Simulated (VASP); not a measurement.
# Ca (R-3m) in VASP: relaxation of cell and atoms with PBE

Aim: the relaxation of cell and atoms of Ca with PBE.

Program: VASP 6.6.1. These are calculated values, not measurements. Logs are shortened: lines on timing, memory, paths and dates and some standing lists are left out, and cuts for length are marked.

## Step 1: The cell of the first run

It takes space group R-3m (No. 166, trigonal). Conventional cell: a = 4.069 Å, b = 4.069 Å, c = 10.783 Å, α = 90.00°, β = 90.00°, γ = 120.00°. Within 3.6 Å of Ca (site symmetry 3m) lie 6 Ca at 2.74 to 3.21 Å.

## Step 2: Relaxation of cell and atoms, PBE, target pressure 21 GPa, at which the enthalpy is minimised

Contents of INCAR:

```
SYSTEM = Ca
ALGO = Normal
EDIFF = 1E-6
EDIFFG = -0.005
ENCUT = 600
GGA = PE
IBRION = 2
ISIF = 3
ISMEAR = -1
LASPH = .TRUE.
LCHARG = .FALSE.
LREAL = .FALSE.
LWAVE = .FALSE.
NELM = 80
NSW = 60
PREC = Accurate
PSTRESS = 210.0
SIGMA = 0.05
```

Contents of KPOINTS:

```
k-points
0
G
  11 11 11
  0 0 0
```

Contents of POSCAR:

```
Ca
1.0
    2.0344802956     -1.1746077463      3.5942485222
    0.0000000000      2.3492154926      3.5942485222
   -2.0344802956     -1.1746077463      3.5942485222
Ca
2
Direct
    0.2320000000      0.2320000000      0.2320000000
   -0.2320000000     -0.2320000000     -0.2320000000
```

Potentials or basis: VASP PAW PBE potentials, release 64 (Ca_sv).

On the command line:

```
cat potpaw_PBE.64/Ca_sv/POTCAR > POTCAR
mpirun -np 1 vasp_std > vasp.out
```

OUTCAR:

```text
SYSTEM = Ca
   EDIFF = 1E-6
   EDIFFG = -0.005
   ENCUT = 600
   GGA = PE
   IBRION = 2
   ISIF = 3
   ISMEAR = -1
   LASPH = .TRUE.
   LREAL = .FALSE.
   NELM = 80
   NSW = 60
   PREC = Accurate
   PSTRESS = 210.0

 ion  position               nearest neighbor table
   1  0.232  0.232  0.232-   2 2.74   2 2.74   2 2.74
   2  0.768  0.768  0.768-   1 2.74   1 2.74   1 2.74

  LATTYP: Found a trigonal (rhomboedric) cell.
 ALAT       =     4.2938835417
 COS(alpha) =     0.5510102270

  Lattice vectors:

 A1 = (   2.0344802956,  -1.1746077463,   3.5942485222)
 A2 = (   0.0000000000,   2.3492154926,   3.5942485222)
 A3 = (  -2.0344802956,  -1.1746077463,   3.5942485222)

Analysis of symmetry for initial positions (statically):
=====================================================================
 Subroutine PRICEL returns:
 Original cell was already a primitive cell.

 Routine SETGRP: Setting up the symmetry group for a
 trigonal (rhombohedral) supercell.

 Subroutine GETGRP returns: Found 12 space group operations
 (whereof 12 operations were pure point group operations)
 out of a pool of 12 trial point group operations.

The static configuration has the point symmetry D_3d.

Analysis of symmetry for dynamics (positions and initial velocities):
=====================================================================
 Subroutine PRICEL returns:
 Original cell was already a primitive cell.

 Routine SETGRP: Setting up the symmetry group for a
 trigonal (rhombohedral) supercell.

 Subroutine GETGRP returns: Found 12 space group operations
 (whereof 12 operations were pure point group operations)
 out of a pool of 12 trial point group operations.

The dynamic configuration has the point symmetry D_3d.

 Subroutine INISYM returns: Found 12 space group operations
 (whereof 12 operations are pure point group operations),
 and found     1 'primitive' translations

----------------------------------------------------------------------------------------

                                     Primitive cell

  volume of cell :      51.5354

  direct lattice vectors                    reciprocal lattice vectors
     2.034480296 -1.174607746  3.594248522     0.245763009 -0.141891340  0.092740758
     0.000000000  2.349215493  3.594248522     0.000000000  0.283782679  0.092740758
    -2.034480296 -1.174607746  3.594248522    -0.245763009 -0.141891340  0.092740758

  length of vectors
     4.293883542  4.293883542  4.293883542     0.298552269  0.298552269  0.298552269

  position of ions in fractional coordinates (direct lattice)
     0.232000000  0.232000000  0.232000000
     0.768000000  0.768000000  0.768000000

  ion indices of the primitive-cell ions
   primitive index   ion index
                 1           1
                 2           2

----------------------------------------------------------------------------------------

 KPOINTS: k-points

Automatic generation of k-mesh.
 Grid dimensions read from file:
 generate k-points for:   11   11   11

 Generating k-lattice:

  Cartesian coordinates                     Fractional coordinates (reciprocal lattice)
     0.022342092 -0.012899213  0.008430978     0.090909091 -0.000000000  0.000000000
     0.000000000  0.025798425  0.008430978    -0.000000000  0.090909091 -0.000000000
    -0.022342092 -0.012899213  0.008430978     0.000000000 -0.000000000  0.090909091

  Length of vectors
     0.027141115  0.027141115  0.027141115

  Shift w.r.t. Gamma in fractional coordinates (k-lattice)
     0.000000000  0.000000000  0.000000000

 Subroutine IBZKPT returns following result:
 ===========================================

 Found    146 irreducible k-points:

 Following reciprocal coordinates:
            Coordinates               Weight
  0.000000  0.000000  0.000000      1.000000
  0.090909  0.000000  0.000000      6.000000
  0.181818  0.000000  0.000000      6.000000
  0.272727  0.000000  0.000000      6.000000
  0.363636  0.000000  0.000000      6.000000
  0.454545  0.000000  0.000000      6.000000
[... 16 lines left out ...]
 -0.272727  0.181818 -0.000000     12.000000
 -0.181818  0.181818  0.000000      6.000000
 [... further k-points ...]
   k-points           NKPTS =    146   k-points in BZ     NKDIM =    146   number of bands    NBANDS=     14
   number of dos      NEDOS =    301   number of ions     NIONS =      2
   total plane-waves  NPLWV =  46656
   dimension x,y,z NGX =    36 NGY =   36 NGZ =   36
   dimension x,y,z NGXF=    72 NGYF=   72 NGZF=   72
   ions per type =               2
   NGX,Y,Z   is equivalent  to a cutoff of  13.94, 13.94, 13.94 a.u.
   NGXF,Y,Z  is equivalent  to a cutoff of  27.88, 27.88, 27.88 a.u.
 SYSTEM =  Ca
   PREC   = accura    normal or accurate (medium, high low for compatibility)
   ISTART =      0    job   : 0-new  1-cont  2-samecut
   ICHARG =      2    charge: 1-file 2-atom 10-const
   ISPIN  =      1    spin polarized calculation?
   LNONCOLLINEAR =      F non collinear calculations
   LSORBIT =      F    spin-orbit coupling
   LASPH  =      T    aspherical Exc in radial PAW
   ENCUT  =  600.0 eV  44.10 Ry    6.64 a.u.   8.58  8.58  8.58*2*pi/ulx,y,z
   NELM   =     80;   NELMIN=  2; NELMDL= -5     # of ELM steps
   EDIFF  = 0.1E-05   stopping-criterion for ELM
   LREAL  =      F    real-space projection
   EDIFFG = -.5E-02   stopping-criterion for IOM
   NSW    =     60    number of steps for IOM
   IBRION =      2    ionic relax: 0-MD 1-quasi-New 2-CG
   NFREE  =      1    steps in history (QN), initial steepest desc. (CG)
   ISIF   =      3    stress and relaxation
   ISYM   =      2    0-nonsym 1-usesym 2-fastsym
   POTIM  = 0.5000    time-step for ionic-motion
   TEBEG  =    0.0;   TEEND  =   0.0 temperature during run
   PSTRESS=  210.0 pullay stress
   NELECT =      20.0000    total number of electrons
   NUPDOWN=      -1.0000    fix difference up-down
   EMIN   =  10.00;   EMAX   =-10.00  energy-range for DOS
   EFERMI =   0.00;   METHOD = LEGACY
   ISMEAR =    -1;   SIGMA  =   0.05  broadening in eV -4-tet -1-fermi 0-gaus
   EFERMI_NEDOS =   21; number of points for ismear=-14 and -15
   IALGO  =     38    algorithm
   IMIX   =      4    mixing-type and parameters
     AMIX     =   0.40;   BMIX     =  1.00
     AMIX_MAG =   1.60;   BMIX_MAG =  1.00
  volume/ion in A,a.u.               =      25.77       173.89
  Fermi-wavevector in a.u.,A,eV,Ry     =   1.194124  2.256568 19.400999  1.425933
  Thomas-Fermi vector in A             =   2.330122
   LORBIT       =      0    0 simple, 1 ext, 2 COOP (PROOUT), +10 PAW based schemes
   GGA     = PE    functional components
   LHFCALC =     F    Hartree Fock is set to
   AEXX    =    0.0000 exact exchange contribution
   IVDW    =     0    specifies the selected vdW correction
   LEPSILON=     F    determine dielectric tensor
   LRPA    =     F    only Hartree local field effects (RPA)
 conjugate gradient relaxation of ions
 non-spin polarized calculation
  energy-cutoff  :      600.00
  volume of cell :       51.54
 maximum number of plane-waves:      1739
   NGX = 17   NGY = 17   NGZ = 17

--------------------------------------- Ionic step        1  -------------------------------------------

 number of electron      20.0000001 magnetization

 Free energy of the ion-electron system (eV)
  ---------------------------------------------------
  ext. energy  EPLUGINS =         0.00000000
  ---------------------------------------------------
  free energy    TOTEN  =        -1.81763320 eV

  energy without entropy =       -1.81375837  energy(sigma->0) =       -1.81569579

------------------------ aborting loop because EDIFF is reached ----------------------------------------

  FORCE on cell =-STRESS in cart. coord.  units (eV):
  Direction    XX          YY          ZZ          XY          YZ          ZX
  --------------------------------------------------------------------------------------
  -------------------------------------------------------------------------------------
  Total        4.3742572      4.3742572      3.5064030     -0.0000000      0.0000000      0.0000000
  in kB      135.9906963    135.9906963    109.0100914     -0.0000000      0.0000000      0.0000000
  external PRESSURE =     -83.0028387 kB  Pullay stress =     210.0000000 kB
[... 97 lines left out ...]
  energy  without entropy=       -1.0885726430  energy(sigma->0) =       -1.08992493

  enthalpy is  TOTEN    =         4.6435405676 eV   P V=        5.7348177878

 E-fermi :   5.0446     XC(G=0): -10.0146

 val. band max:        5.0254255592   @ k =  -0.3636  -0.4545   0.1818
 cond. band min:       5.0776950762   @ k =   0.0909   0.0000   0.0000
 fundamental gap:      0.0522695170
 Fermi energy:         5.0445976685

 k-point     1 :       0.0000    0.0000    0.0000
  band No.  band energies     occupation
      1     -36.4012      2.00000
      2     -35.7312      2.00000
      3     -17.6686      2.00000
      4     -17.6191      2.00000
      5     -17.6191      2.00000
      6     -16.6439      2.00000
      7     -16.6389      2.00000
      8     -16.6389      2.00000
      9       0.6540      2.00000
     10       4.7868      1.98854
     11       5.1439      0.24133
     12       5.1439      0.24133
     13       5.5166      0.00016
     14       5.5166      0.00016
[... 377 lines left out ...]
      1     -36.2661      2.00000
      2     -35.8571      2.00000
      3     -17.7750      2.00000
      4     -17.4533      2.00000
      5     -17.4415      2.00000
      6     -16.9756      2.00000
      7     -16.9320      2.00000
      8     -16.5564      2.00000
      9       2.2233      2.00000
     10       4.4314      1.99999
     11       5.6999      0.00000
     12       6.1685      0.00000
     13       6.2896      0.00000
     14       6.9472      0.00000

 [... further k-points ...]

[... ionic steps 4 to 37 ...]

--------------------------------------- Ionic step       38  -------------------------------------------

 number of electron      20.0000001 magnetization

------------------------ aborting loop because EDIFF is reached ----------------------------------------
[... 71 lines left out ...]
--------------------------------------- Ionic step       40  -------------------------------------------

 number of electron      20.0000001 magnetization

 Free energy of the ion-electron system (eV)
  ---------------------------------------------------
  ext. energy  EPLUGINS =         0.00000000
  ---------------------------------------------------
  free energy    TOTEN  =        -2.28001961 eV

  energy without entropy =       -2.27079670  energy(sigma->0) =       -2.27540815

 E-fermi :   4.5877     XC(G=0):  -9.5850

 val. band max:        4.5850809068   @ k =   0.4545   0.4545   0.0000
 cond. band min:       4.5980199520   @ k =  -0.4545  -0.4545   0.0909
 fundamental gap:      0.0129390452
 Fermi energy:         4.5877229157

 k-point     1 :       0.0000    0.0000    0.0000
  band No.  band energies     occupation
      1     -36.4354      2.00000
      2     -36.2954      2.00000
      3     -17.9050      2.00000
      4     -17.1781      2.00000
      5     -17.1781      2.00000
      6     -17.0760      2.00000
      7     -17.0759      2.00000
      8     -17.0759      2.00000
      9      -0.1891      2.00000
     10       3.2872      2.00000
     11       5.4957      0.00000
     12       7.2700      0.00000
     13       7.2700      0.00000
     14       7.5560      0.00000
[... 377 lines left out ...]
      1     -36.3457      2.00000
      2     -36.2605      2.00000
      3     -17.6861      2.00000
      4     -17.5306      2.00000
      5     -17.5239      2.00000
      6     -17.3118      2.00000
      7     -17.2610      2.00000
      8     -17.1249      2.00000
      9       1.9537      2.00000
     10       4.4930      1.73831
     11       5.0849      0.00010
     12       5.8623      0.00000
     13       6.0396      0.00000
     14       7.1229      0.00000

 [... further k-points ...]
[... 5 lines left out ...]
  --------------------------------------------------------------------------------------
  -------------------------------------------------------------------------------------
  Total        6.5000247      6.5000243      6.5010867      0.0000000     -0.0000000     -0.0000000
  in kB      209.9089832    209.9089704    209.9432803      0.0000000     -0.0000000     -0.0000000
  external PRESSURE =      -0.0795887 kB  Pullay stress =     210.0000000 kB
[... 21 lines left out ...]
  energy  without entropy=       -2.2707966982  energy(sigma->0) =       -2.27540815

  enthalpy is  TOTEN    =         4.2228235116 eV   P V=        6.5028431228

 reached required accuracy - stopping structural energy minimisation
```

It took 26 min on 1 thread of Intel Xeon 6975P-C (Granite Rapids), shared host; peak memory 0.3 GiB.

Results:

| Item | Value |
| --- | --- |
| Free energy | -2.2800 eV |
| Relaxed volume | 24.81 Å³/atom |
| Relaxed cell | a = 5.652 Å, b = 5.652 Å, c = 5.652 Å, α = 33.73°, β = 33.73°, γ = 33.73° |
| Space group after relaxing (to 0.1 Å) | Fm-3m (No. 225) |
| Energy change on relaxing (the run minimises the enthalpy) | -231.2 meV/atom |
| Ionic steps | 40 |
| Pressure after relaxing | 21.0 GPa |
| Largest force after relaxing | 0.003 eV/Å |

Forces in eV/Å, atoms in the order of the input:
```
Ca   0.000  0.000  0.003
Ca   0.000  0.000 -0.003
```

Step by step:
```
step  energy change (eV)  largest force (eV/Å)  pressure (GPa)  volume (Å³)
   1              0.0000                1.3064           12.70        51.54
   2              0.9456                0.6791           25.92        42.20
   3              0.7264                0.7967           22.93        43.75
   4              0.5731                0.5115           22.15        44.43
   5              0.3444                0.0083           20.30        45.82
   6              0.3607                0.0376           20.49        45.70
   7              0.4340                0.0005           21.35        45.13
   8              0.4212                0.0068           21.22        45.22
   9              0.4173                0.0107           21.20        45.25
  10              0.4067                0.0705           21.18        45.30
  11              0.3941                0.2186           21.32        45.35
  12              0.4202                0.6323           22.04        45.24
  13              0.3941                0.3059           21.40        45.35
  14              0.3916                0.3116           21.38        45.36
  15              0.3842                0.3279           21.35        45.41
  16              0.3702                0.3624           21.30        45.50
  17              0.3454                0.4363           21.27        45.66
  18              0.3089                0.6000           21.42        45.92
  19              0.2826                0.6150           21.42        46.08
  20              0.2099                0.6498           21.41        46.51
  21              0.0855                0.6871           21.96        47.15
  22             -0.1081                0.6737           23.52        47.64
  23              0.5530                0.2372           25.42        45.83
  24             -0.1438                0.5703           23.93        47.58
  25             -0.0641                0.4373           24.40        47.14
  26             -0.1321                0.5111           24.26        47.42
  27             -0.1228                0.4960           24.28        47.37
  28             -0.3371                0.2979           21.34        49.14
  29             -0.2074                0.4234           23.28        47.97
  30             -0.2929                0.3627           22.55        48.50
  31             -0.5184                0.1815           20.37        50.07
  32             -0.5043                0.1941           20.52        49.96
  33             -0.4823                0.1349           20.76        49.78
  34             -0.4416                0.0297           21.20        49.46
  35             -0.4566                0.0094           21.06        49.57
  36             -0.4663                0.0040           20.95        49.64
  37             -0.4635                0.0051           20.99        49.62
  38             -0.4597                0.0066           21.01        49.59
  39             -0.4593                0.0067           21.03        49.59
  40             -0.4624                0.0031           20.99        49.61
```

Final structure:
```yaml
crystal:
  lattice:
    - [1.63995, -0.94682, 5.32529]
    - [0.00000, 1.89365, 5.32529]
    - [-1.63995, -0.94682, 5.32529]
  atoms:
    - { symbol: Ca, position: [0.24998, 0.24998, 0.24998] }
    - { symbol: Ca, position: [0.75002, 0.75002, 0.75002] }
```

Levels at points of the mesh, in eV from the Fermi level:
```tsv
k point	band 8	band 9	band 10	band 11	band 12	band 13
(0.00, 0.00, 0.00)	-21.66	-4.78	-1.30	0.91	2.68	2.68
```

Caveat: the cell is relaxed towards a set pressure, so the run minimises the enthalpy, not the energy; a cell axis changed by over 15 % at a fixed basis, so the end point is rough.
